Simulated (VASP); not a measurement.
# ScAsS (P1) in VASP: notebook

ScAsS is run at these levels: PBE; tasks: single point, relaxation of cell and atoms.

All numbers are computed with VASP 6.6.1; they aren't measurements. Logs are shortened: lines on timing, memory, paths and dates and some standing lists are left out, and cuts for length are marked.

**1. The cell of the first run**

The typed cell holds 6 atoms: a = 3.694 Å, b = 4.075 Å, c = 8.661 Å, α = 90.44°, β = 97.69°, γ = 90.53°.

**2. Single point, PBE**

Input file INCAR:

```
SYSTEM = ScAsS
PREC = Accurate ; ENCUT = 520
EDIFF = 1E-7 ; ISMEAR = 0
SIGMA = 0.1 ; LREAL = .FALSE.
LASPH = .TRUE. ; NELM = 60
ALGO = Normal ; ISIF = 2
LWAVE = .FALSE. ; LCHARG = .TRUE.
GGA = PE ; LELF = .TRUE.
LVHAR = .TRUE. ; NBANDS = 31
```

Input file KPOINTS:

```
regular mesh
0
G
  6 4 2
  0 0 0
```

Input file POSCAR:

```
ScAsS
1.0
    3.6935278948      0.0000000000      0.0000000000
   -0.0377771573      4.0747935538      0.0000000000
   -1.1589885822     -0.0775324585      8.5830807093
Sc As S
2 2 2
Direct
    0.1694582280      0.3971230235      0.0208599712
    0.3254888786      0.6100210897      0.4686546833
    0.6482262203      0.8868224579      0.9981233500
    0.8800924245      0.1196999465      0.5332945743
    0.2318223350      0.3810643867      0.7385370658
    0.7449119137      0.6052690956      0.2405303556
```

Potentials or basis: VASP PAW PBE potentials, release 64 (Sc_sv, As, S).

On the command line:

```sh
$ cat potpaw_PBE.64/Sc_sv/POTCAR potpaw_PBE.64/As/POTCAR potpaw_PBE.64/S/POTCAR > POTCAR
$ mpirun -np 1 vasp_std > vasp.out
```

OUTCAR:

```text
SYSTEM = ScAsS
   PREC = Accurate
   ENCUT = 520
   EDIFF = 1E-7
   ISMEAR = 0
   LREAL = .FALSE.
   LASPH = .TRUE.
   NELM = 60
   ISIF = 2
   GGA = PE

 ion  position               nearest neighbor table
   1  0.169  0.397  0.021-   5 2.49   3 2.68   6 2.76   3 2.76   3 2.78   6 2.78   3 2.81
   2  0.325  0.610  0.469-   5 2.59   6 2.67   4 2.69   6 2.71   4 2.76   4 2.88   4 2.90
   3  0.648  0.887  0.998-   6 2.39   1 2.68   1 2.76   1 2.78   1 2.81
   4  0.880  0.120  0.533-   5 2.30   2 2.69   2 2.76   2 2.88   2 2.90
   5  0.232  0.381  0.739-   4 2.30   1 2.49   2 2.59
   6  0.745  0.605  0.241-   3 2.39   2 2.67   2 2.71   1 2.76   1 2.78

  LATTYP: Found a triclinic cell.
 ALAT       =     8.9498142591
 B/A-ratio  =     0.4126932457
 C/A-ratio  =     0.4553132106
 COS(alpha) =     0.0092705393
 COS(beta)  =     0.0112880190
 COS(gamma) =     0.2831946272

  Lattice vectors:

 A1 = (  -2.5345393126,   0.0775324585,  -8.5830807093)
 A2 = (  -3.6935278948,   0.0000000000,   0.0000000000)
 A3 = (  -0.0377771573,   4.0747935538,   0.0000000000)

Analysis of symmetry for initial positions (statically):
=====================================================================
 Subroutine PRICEL returns:
 Original cell was already a primitive cell.

 Routine SETGRP: Setting up the symmetry group for a
 triclinic supercell.

 Subroutine GETGRP returns: Found  1 space group operations
 (whereof  1 operations were pure point group operations)
 out of a pool of  2 trial point group operations.

The static configuration has the point symmetry C_1 .

Analysis of symmetry for dynamics (positions and initial velocities):
=====================================================================
 Subroutine PRICEL returns:
 Original cell was already a primitive cell.

 Routine SETGRP: Setting up the symmetry group for a
 triclinic supercell.

 Subroutine GETGRP returns: Found  1 space group operations
 (whereof  1 operations were pure point group operations)
 out of a pool of  2 trial point group operations.

The dynamic configuration has the point symmetry C_1 .

 Subroutine INISYM returns: Found  1 space group operations
 (whereof  1 operations are pure point group operations),
 and found     1 'primitive' translations

----------------------------------------------------------------------------------------

                                     Primitive cell

  volume of cell :     129.1785

  direct lattice vectors                    reciprocal lattice vectors
     3.693527895  0.000000000  0.000000000     0.270743860  0.002510049  0.036581696
    -0.037777157  4.074793554  0.000000000     0.000000000  0.245411206  0.002216842
    -1.158988582 -0.077532458  8.583080709     0.000000000  0.000000000  0.116508283

  length of vectors
     3.693527895  4.074968665  8.661324395     0.273215590  0.245421218  0.116508283

  position of ions in fractional coordinates (direct lattice)
     0.169458228  0.397123024  0.020859971
     0.325488879  0.610021090  0.468654683
     0.648226220  0.886822458  0.998123350
     0.880092424  0.119699946  0.533294574
     0.231822335  0.381064387  0.738537066
     0.744911914  0.605269096  0.240530356

  ion indices of the primitive-cell ions
   primitive index   ion index
                 1           1
                 2           2
                 3           3
                 4           4
                 5           5
                 6           6

----------------------------------------------------------------------------------------

 KPOINTS: regular mesh

Automatic generation of k-mesh.
 Grid dimensions read from file:
 generate k-points for:    6    4    2

 Generating k-lattice:

  Cartesian coordinates                     Fractional coordinates (reciprocal lattice)
     0.045123977  0.000418342  0.006096949     0.166666667  0.000000000  0.000000000
     0.000000000  0.061352801  0.000554211     0.000000000  0.250000000 -0.000000000
     0.000000000  0.000000000  0.058254142     0.000000000  0.000000000  0.500000000

  Length of vectors
     0.045535932  0.061355305  0.058254142

  Shift w.r.t. Gamma in fractional coordinates (k-lattice)
     0.000000000  0.000000000  0.000000000

 Subroutine IBZKPT returns following result:
 ===========================================

 Found     28 irreducible k-points:

 Following reciprocal coordinates:
            Coordinates               Weight
  0.000000  0.000000  0.000000      1.000000
  0.166667 -0.000000  0.000000      2.000000
  0.333333  0.000000  0.000000      2.000000
  0.500000 -0.000000  0.000000      1.000000
  0.000000  0.250000 -0.000000      2.000000
  0.166667  0.250000 -0.000000      2.000000
[... 16 lines left out ...]
 -0.333333  0.250000  0.500000      2.000000
 -0.166667  0.250000  0.500000      2.000000
 [... further k-points ...]
   k-points           NKPTS =     28   k-points in BZ     NKDIM =     28   number of bands    NBANDS=     31
   number of dos      NEDOS =    301   number of ions     NIONS =      6
   total plane-waves  NPLWV =  53760
   dimension x,y,z NGX =    28 NGY =   30 NGZ =   64
   dimension x,y,z NGXF=    56 NGYF=   60 NGZF=  128
   ions per type =               2   2   2
   NGX,Y,Z   is equivalent  to a cutoff of  12.60, 12.24, 12.28 a.u.
   NGXF,Y,Z  is equivalent  to a cutoff of  25.21, 24.48, 24.57 a.u.
 SYSTEM =  ScAsS
   PREC   = accura    normal or accurate (medium, high low for compatibility)
   ISTART =      0    job   : 0-new  1-cont  2-samecut
   ICHARG =      2    charge: 1-file 2-atom 10-const
   ISPIN  =      1    spin polarized calculation?
   LNONCOLLINEAR =      F non collinear calculations
   LSORBIT =      F    spin-orbit coupling
   LASPH  =      T    aspherical Exc in radial PAW
   ENCUT  =  520.0 eV  38.22 Ry    6.18 a.u.   6.87  7.58 16.10*2*pi/ulx,y,z
   NELM   =     60;   NELMIN=  2; NELMDL= -5     # of ELM steps
   EDIFF  = 0.1E-06   stopping-criterion for ELM
   LREAL  =      F    real-space projection
   EDIFFG = 0.1E-05   stopping-criterion for IOM
   NSW    =      0    number of steps for IOM
   IBRION =     -1    ionic relax: 0-MD 1-quasi-New 2-CG
   NFREE  =      0    steps in history (QN), initial steepest desc. (CG)
   ISIF   =      2    stress and relaxation
   ISYM   =      2    0-nonsym 1-usesym 2-fastsym
   POTIM  = 0.5000    time-step for ionic-motion
   TEBEG  =    0.0;   TEEND  =   0.0 temperature during run
   PSTRESS=    0.0 pullay stress
   NELECT =      44.0000    total number of electrons
   NUPDOWN=      -1.0000    fix difference up-down
   EMIN   =  10.00;   EMAX   =-10.00  energy-range for DOS
   EFERMI =   0.00;   METHOD = LEGACY
   ISMEAR =     0;   SIGMA  =   0.10  broadening in eV -4-tet -1-fermi 0-gaus
   EFERMI_NEDOS =   21; number of points for ismear=-14 and -15
   IALGO  =     38    algorithm
   IMIX   =      4    mixing-type and parameters
     AMIX     =   0.40;   BMIX     =  1.00
     AMIX_MAG =   1.60;   BMIX_MAG =  1.00
  volume/ion in A,a.u.               =      21.53       145.29
  Fermi-wavevector in a.u.,A,eV,Ry     =   1.143306  2.160534 17.784824  1.307148
  Thomas-Fermi vector in A             =   2.280001
   LORBIT       =      0    0 simple, 1 ext, 2 COOP (PROOUT), +10 PAW based schemes
   GGA     = PE    functional components
   LHFCALC =     F    Hartree Fock is set to
   AEXX    =    0.0000 exact exchange contribution
   IVDW    =     0    specifies the selected vdW correction
   LEPSILON=     F    determine dielectric tensor
   LRPA    =     F    only Hartree local field effects (RPA)
 non-spin polarized calculation
 Gauss-broadening in eV      SIGMA  =   0.10
  energy-cutoff  :      520.00
  volume of cell :      129.18
 maximum number of plane-waves:      3512
   NGX = 13   NGY = 15   NGZ = 33

 number of electron      44.0000004 magnetization

 Free energy of the ion-electron system (eV)
  ---------------------------------------------------
  ext. energy  EPLUGINS =         0.00000000
  ---------------------------------------------------
  free energy    TOTEN  =       -35.76089722 eV

  energy without entropy =      -35.75981464  energy(sigma->0) =      -35.76035593

 E-fermi :   4.7447     XC(G=0):  -9.7679

 val. band max:        4.6512489200   @ k =   0.0000   0.0000   0.5000
 cond. band min:       4.8348793290   @ k =   0.0000   0.0000   0.0000
 fundamental gap:      0.1836304090
 Fermi energy:         4.7446574342

 k-point     1 :       0.0000    0.0000    0.0000
  band No.  band energies     occupation
      1     -45.2638      2.00000
      2     -45.2524      2.00000
      3     -23.9840      2.00000
      4     -23.9534      2.00000
      5     -23.8825      2.00000
      6     -23.8533      2.00000
[... 23 lines left out ...]
     30       6.8704      0.00000
     31       7.0209      0.00000

 k-point     2 :       0.1667   -0.0000    0.0000
  band No.  band energies     occupation
      1     -45.2627      2.00000
      2     -45.2513      2.00000
      3     -23.9811      2.00000
      4     -23.9517      2.00000
      5     -23.8838      2.00000
      6     -23.8566      2.00000
[... 23 lines left out ...]
     30       7.2346      0.00000
     31       7.6021      0.00000

 k-point     3 :       0.3333    0.0000    0.0000
  band No.  band energies     occupation
      1     -45.2604      2.00000
      2     -45.2490      2.00000
      3     -23.9753      2.00000
      4     -23.9491      2.00000
      5     -23.9088      2.00000
      6     -23.8793      2.00000
[... 23 lines left out ...]
     30       7.8673      0.00000
     31       8.0221      0.00000

 k-point     4 :       0.5000   -0.0000    0.0000
  band No.  band energies     occupation
      1     -45.2593      2.00000
      2     -45.2479      2.00000
      3     -23.9726      2.00000
      4     -23.9490      2.00000
      5     -23.9270      2.00000
      6     -23.8958      2.00000
[... 23 lines left out ...]
     30       7.5986      0.00000
     31       7.9885      0.00000

 k-point     5 :       0.0000    0.2500   -0.0000
  band No.  band energies     occupation
      1     -45.2632      2.00000
      2     -45.2518      2.00000
      3     -23.9840      2.00000
      4     -23.9529      2.00000
      5     -23.8953      2.00000
      6     -23.8676      2.00000
[... 23 lines left out ...]
     30       7.4760      0.00000
     31       7.9045      0.00000
[... 542 lines left out ...]
     30       7.2669      0.00000
     31       7.6166      0.00000

 k-point    22 :       0.5000    0.2500    0.5000
  band No.  band energies     occupation
      1     -45.2586      2.00000
      2     -45.2473      2.00000
      3     -23.9694      2.00000
      4     -23.9513      2.00000
      5     -23.9242      2.00000
      6     -23.8934      2.00000
[... 23 lines left out ...]
     30       7.4421      0.00000
     31       7.9203      0.00000

 k-point    23 :      -0.3333    0.2500    0.5000
  band No.  band energies     occupation
      1     -45.2598      2.00000
      2     -45.2485      2.00000
      3     -23.9723      2.00000
      4     -23.9515      2.00000
      5     -23.9071      2.00000
      6     -23.8777      2.00000
[... 23 lines left out ...]
     30       7.3803      0.00000
     31       7.6308      0.00000

 k-point    24 :      -0.1667    0.2500    0.5000
  band No.  band energies     occupation
      1     -45.2621      2.00000
      2     -45.2507      2.00000
      3     -23.9779      2.00000
      4     -23.9543      2.00000
      5     -23.8938      2.00000
      6     -23.8651      2.00000
[... 23 lines left out ...]
     30       7.2719      0.00000
     31       7.7605      0.00000

 [... further k-points ...]

------------------------ aborting loop because EDIFF is reached ----------------------------------------

  FORCE on cell =-STRESS in cart. coord.  units (eV):
  Direction    XX          YY          ZZ          XY          YZ          ZX
  --------------------------------------------------------------------------------------
  -------------------------------------------------------------------------------------
  Total        0.7429563     -0.3199389      0.4981381      0.0717742      0.1835331      0.0757948
  in kB        9.2147528     -3.9681440      6.1783162      0.8902019      2.2763277      0.9400693
  external PRESSURE =       3.8083083 kB  Pullay stress =       0.0000000 kB

 VOLUME and BASIS-vectors are now :
 -----------------------------------------------------------------------------
  energy-cutoff  :      520.00
  volume of cell :      129.18
      direct lattice vectors                 reciprocal lattice vectors
     3.693527895  0.000000000  0.000000000     0.270743860  0.002510049  0.036581696
    -0.037777157  4.074793554  0.000000000     0.000000000  0.245411206  0.002216842
    -1.158988582 -0.077532458  8.583080709     0.000000000  0.000000000  0.116508283

 POSITION                                       TOTAL-FORCE (eV/Angst)
 -----------------------------------------------------------------------------------
      0.58672      1.61658      0.17904         0.009326     -0.035456      0.167828
      0.63599      2.44937      4.02250         0.000168     -0.040796      0.052901
      1.20393      3.53623      8.56697        -0.071278      0.246477     -0.055863
      2.62804      0.44640      4.57731        -0.015483     -0.007107     -0.062612
     -0.01411      1.49550      6.33892         0.001161     -0.108474     -0.058247
      2.44972      2.44770      2.06449         0.076106     -0.054644     -0.044007
 -----------------------------------------------------------------------------------
    total drift:                                0.000244     -0.000133     -0.000096

  FREE ENERGIE OF THE ION-ELECTRON SYSTEM (eV)
  ---------------------------------------------------
  free  energy   TOTEN  =       -35.7608972236 eV

  energy  without entropy=      -35.7598146406  energy(sigma->0) =      -35.76035593
```

Wall time 64 s (1 thread of AMD EPYC 9R45 (Zen 5), shared host); peak memory 0.25 GiB.

What came out:

```
Free energy            : -35.7609 eV
Pressure               : 0.4 GPa
Largest force          : 0.263 eV/Å
Band gap on the k mesh : 0.18 eV (least direct gap 0.26 eV)
```

Forces on the atoms (eV/Å):
```
Sc   0.009 -0.035  0.168
Sc   0.000 -0.041  0.053
As  -0.071  0.246 -0.056
As  -0.015 -0.007 -0.063
S    0.001 -0.108 -0.058
S    0.076 -0.055 -0.044
```

Stress tensor (GPa, compression positive):
```
 0.92  0.09  0.09
 0.09 -0.40  0.23
 0.09  0.23  0.62
```

Levels at points of the mesh, in eV from the valence-band top:
```tsv
k point	band 20	band 21	band 22	band 23	band 24	band 25
(0.00, 0.00, 0.00)	-0.83	-0.41	-0.08	0.18	0.83	1.18
(0.50, 0.00, 0.00)	-2.19	-1.63	-1.49	1.52	1.82	1.94
(0.00, 0.50, 0.00)	-1.52	-1.21	-1.05	0.80	1.54	1.67
(0.50, 0.50, 0.00)	-1.48	-1.31	-0.48	0.67	1.33	1.56
(0.00, 0.00, 0.50)	-1.06	-0.47	0.00	0.33	0.53	1.03
(0.50, 0.00, 0.50)	-2.08	-1.58	-1.16	0.64	1.57	1.75
(0.00, 0.50, 0.50)	-1.26	-1.00	-0.83	1.17	1.22	1.74
(0.50, 0.50, 0.50)	-1.91	-1.45	-0.73	0.41	1.54	1.72
```

A k mesh can miss the band edges.

**3. Relaxation of cell and atoms, PBE**

Input file INCAR:

```
PREC     = Accurate       # precision mode
ENCUT    = 600            # plane-wave cutoff, eV
EDIFF    = 1E-6           # SCF threshold, eV
ISMEAR   = 0              # smearing method
SIGMA    = 0.1            # smearing width, eV
LREAL    = F              # projectors in reciprocal space
LASPH    = T              # aspherical terms in the spheres
NELM     = 60             # most SCF steps
ALGO     = Normal         # electronic algorithm
ISIF     = 3              # what is computed and relaxed
LWAVE    = F              # write WAVECAR
LCHARG   = F              # write CHGCAR
GGA      = PE             # functional
IBRION   = 2              # ionic algorithm
NSW      = 90             # ionic steps
EDIFFG   = -0.04          # ionic threshold
```

Input file KPOINTS:

```
regular mesh
0
Gamma
  6 4 2
```

POSCAR is that of step 2.

Potentials or basis: VASP PAW PBE potentials, release 64 (Sc_sv, As, S).

On the command line:

```sh
$ cat potpaw_PBE.64/Sc_sv/POTCAR potpaw_PBE.64/As/POTCAR potpaw_PBE.64/S/POTCAR > POTCAR
$ mpirun -np 1 vasp_std > vasp.out
```

It took 24 min on 1 thread of AMD EPYC 9R45 (Zen 5), shared host; peak memory 0.32 GiB.

It converged, with:

```
Free energy                           : -36.0337 eV
Relaxed volume                        : 21.12 Å³/atom
Relaxed cell                          : a = 3.639 Å, b = 3.975 Å, c = 8.914 Å, α = 89.63°, β = 100.67°, γ = 90.19°
Space group after relaxing (to 0.1 Å) : P1 (No. 1)
Energy gained by relaxing             : 45.3 meV/atom
Ionic steps                           : 40
Pressure after relaxing               : 0.0 GPa
Largest force after relaxing          : 0.033 eV/Å
Band gap on the k mesh                : 0.25 eV
```

Forces on the atoms (eV/Å):
```
Sc   0.011  0.027  0.015
Sc   0.001 -0.015 -0.003
As   0.013 -0.005 -0.020
As   0.000 -0.019 -0.017
S   -0.016 -0.007  0.015
S   -0.009  0.018  0.010
```

Stress tensor (GPa, compression positive):
```
-0.01  0.08 -0.03
 0.08  0.00 -0.04
-0.03 -0.04  0.01
```

Step by step:
```csv
step,energy change (eV),largest force (eV/Å),pressure (GPa),volume (Å³)
1,0.0000,0.2625,0.41,129.18
2,-0.0096,0.1456,-0.29,130.21
3,-0.0106,0.1614,-0.61,130.69
4,-0.0171,0.1426,-0.12,129.85
5,-0.0178,0.1537,0.11,129.45
6,-0.0223,0.1210,0.11,129.32
7,-0.0297,0.1301,0.07,128.92
8,-0.0349,0.0807,-0.05,129.04
9,-0.0363,0.1406,-0.12,129.13
10,-0.0403,0.1251,-0.06,128.89
11,-0.0461,0.1911,0.08,128.16
12,-0.0500,0.1882,0.06,128.08
13,-0.0619,0.1921,0.00,127.82
14,-0.0867,0.2725,0.03,127.29
15,-0.0154,1.1538,1.18,126.17
16,-0.0912,0.3207,0.08,127.16
17,-0.0916,0.5464,0.41,126.67
18,-0.0959,0.4072,0.17,126.96
19,-0.0964,0.4551,0.24,126.86
20,-0.0984,0.4697,0.26,126.84
21,-0.1014,0.5070,0.31,126.79
22,-0.1060,0.4920,0.26,126.85
23,-0.1188,0.4509,0.13,127.00
24,-0.1400,0.3793,-0.10,127.31
25,-0.1667,0.3343,-0.48,127.92
26,-0.1660,0.5540,-1.01,129.07
27,-0.1748,0.4317,-0.79,128.49
28,-0.1941,0.3541,-0.39,127.68
29,-0.2147,0.3205,0.71,125.72
30,-0.2318,0.2971,0.12,126.49
31,-0.2404,0.3427,-0.62,127.52
32,-0.2577,0.1696,-0.21,126.73
33,-0.2622,0.1558,0.16,126.11
34,-0.2659,0.1017,-0.02,126.37
35,-0.2671,0.1139,-0.17,126.61
36,-0.2693,0.0549,0.16,126.23
37,-0.2694,0.0624,0.23,126.15
38,-0.2709,0.0453,-0.04,126.68
39,-0.2710,0.0434,-0.13,126.86
40,-0.2719,0.0330,0.00,126.70
```

Final structure:
```
CELL_PARAMETERS angstrom
3.63722 0.01337 -0.10712
-0.02705 3.97461 0.03312
-1.39237 -0.02487 8.80462
ATOMIC_POSITIONS crystal
Sc 0.14298 0.51127 0.03554
Sc 0.35560 0.52439 0.46424
As 0.58281 0.01739 0.95646
As 0.91621 0.02791 0.54461
S 0.25224 0.32064 0.75006
S 0.75015 0.59839 0.24909
```

Levels at points of the mesh, in eV from the valence-band top:
```tsv
k point	band 18	band 19	band 20	band 21	band 22	band 23	band 24	band 25	band 26
(0.00, 0.00, 0.00)	-2.26	-1.59	-0.60	-0.41	0.00	0.25	1.00	1.48	1.91
(0.50, 0.00, 0.00)	-2.38	-2.31	-1.79	-1.73	-0.56	1.42	1.93	2.05	2.07
(0.00, 0.50, 0.00)	-2.55	-2.07	-1.64	-0.99	-0.71	1.30	1.58	1.87	2.00
(0.50, 0.50, 0.00)	-3.19	-2.17	-1.77	-1.50	-0.62	0.62	1.67	1.97	2.21
(0.00, 0.00, 0.50)	-2.12	-1.34	-0.75	-0.44	0.00	0.30	0.66	1.84	1.90
(0.50, 0.00, 0.50)	-2.55	-2.30	-2.02	-1.25	-0.70	0.91	1.64	1.97	2.01
(0.00, 0.50, 0.50)	-2.19	-1.30	-1.05	-0.64	-0.58	1.04	1.12	1.80	2.29
(0.50, 0.50, 0.50)	-2.96	-2.02	-1.86	-1.56	-1.50	0.58	1.93	2.23	2.41
```
